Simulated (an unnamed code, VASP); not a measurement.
# K4Cl3: VASP beside the unnamed code

```
CELL_PARAMETERS angstrom
5.16553 0.00000 0.00000
0.00000 5.16553 0.00000
0.00000 0.00000 9.82520
ATOMIC_POSITIONS crystal
K 0.00000 0.50000 0.80022
K 0.50000 0.00000 0.80022
K 0.00000 0.50000 0.19978
K 0.50000 0.00000 0.19978
Cl 0.50000 0.00000 0.00000
Cl 0.00000 0.50000 0.00000
Cl 0.50000 0.50000 0.00000
```

Alike in both runs: task single point; functional PBE; k mesh 4 × 4 × 2; occupations gaussian, width 0.1 eV; no spin polarisation.

|  | VASP | unnamed code |
| --- | --- | --- |
| version | VASP 6.6.1 | unnamed code |
| potentials or method | VASP PAW PBE potentials, release 64 (K_sv, Cl) | scalar-relativistic, plane waves, PAW |
| plane-wave cutoff (eV) | 520 | 420 |
| valence electrons in the cell | 57 | 57 |

VASP gave:

- gap on the k mesh at the Fermi level (eV): none
- rms of the force components (eV/Å): 6.309

Problem. What did the unnamed code give for the same quantities?

Solution. gap on the k mesh at the Fermi level (eV): none; rms of the force components (eV/Å): 6.141.

Atom by atom the forces differ by 0.169 eV/Å (rms over components). A gap of «none» marks a metal or a gap that the smearing closes. The functional is the same, so the differences come from potentials, cutoffs and numerics.

Run times:

|  | VASP | unnamed code |
| --- | --- | --- |
| wall time | not given | 8.1 s |
| run on | 1 core | 1 thread |
| processor | AMD EPYC 9R45 (Zen 5) | Intel Xeon Platinum 8259CL (Skylake/Cascade Lake) |
| launch command | `mpirun -np 1 vasp_std > vasp.out` | `dft run input.yaml --threads 1 --pin off --max-ram 2560MiB --backend cpu --events-out ev --progress --plain --runs-dir out` |

Each time is that of a single run on a shared host, so it is rough. A time includes anything else that the run computed. The unnamed code was a development build. These times show the scale of the cost.
